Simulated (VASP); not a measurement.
Input of a VASP 6.6.1 run:

Contents of INCAR:

```
SYSTEM = Si11N16
  PREC = Accurate
  ENCUT = 520
  EDIFF = 1E-6
  ISMEAR = -1
  SIGMA = 0.01
  LREAL = .FALSE.
  LASPH = .TRUE.
  NELM = 120
  ALGO = Normal
  ISIF = 2
  LWAVE = .FALSE.
  LCHARG = .FALSE.
  GGA = PE
  NELECT = 128.0
  NBANDS = 81
  GGA_COMPAT = .FALSE.
```

The input KPOINTS:

```
Automatic mesh
0
G
  1 1 1
  0 0 0
```

The input POSCAR:

```
Si11N16
1.0
    7.6639217100      0.0000000000      0.0000000000
   -3.8319608600      6.6371509000      0.0000000000
    0.0000000000      0.0000000000      5.8525451500
Si N
11 16
Direct
    0.2059757377      0.8253943722      0.3817096567
    0.4167533329      0.2347406325      0.1229516358
    0.8368791281      0.5979077559      0.1257552024
    0.1860825567      0.4159967193      0.3729210017
    0.5905945566      0.7622683402      0.3739101440
    0.7774094920      0.1730298162      0.1238847341
    0.2151364939      0.8212879415      0.8736342683
    0.4589994367      0.3020045845      0.6247179486
    0.1830903262      0.4198257719      0.8765000301
    0.5940145553      0.7636067156      0.8673534112
    0.7779315634      0.1759732478      0.6231979261
    0.3275715797      0.6740402723      0.3619681601
    0.6728506550      0.3286580391      0.1271626243
    0.9602539821      0.6826320613      0.3673251457
    0.2992506677      0.9773606323      0.1247211224
    0.6669485860      0.7000710199      0.1190868216
    0.3532749592      0.3213202520      0.3687156519
    0.0420822581      0.3178618404      0.1265768962
    0.7184742632      0.0301157836      0.3722402723
    0.3373727067      0.6761538298      0.8856457946
    0.6723646622      0.3125987387      0.6242027881
    0.9790067109      0.6392045418      0.8973415609
    0.2795477838      0.9623799573      0.6294517865
    0.6215059196      0.6763460810      0.6208329721
    0.3493651361      0.3197462333      0.8787178686
    0.0482336314      0.3235011577      0.6229626439
    0.7227305911      0.0320318165      0.8741065415
```

Potentials or basis: VASP PAW PBE potentials, release 64 (Si, N).

Run with:

```sh
$ cat potpaw_PBE.64/Si/POTCAR potpaw_PBE.64/N/POTCAR > POTCAR
$ mpirun -np 1 vasp_gam > vasp.out
```

(1) Predict the largest force.

## Answers

(1) 1.077 eV/Å.

Caveat: the k points lie up to 1.07 Å⁻¹ apart; the cell carries a net charge on a neutralising background, which shifts energy and pressure.

Cost: the PBE single point behind this (27 atoms in its input) took 49 s (wall time) on one MPI rank of Intel Xeon Platinum 8259CL (Skylake/Cascade Lake). The host was shared with other jobs, which can slow a run.
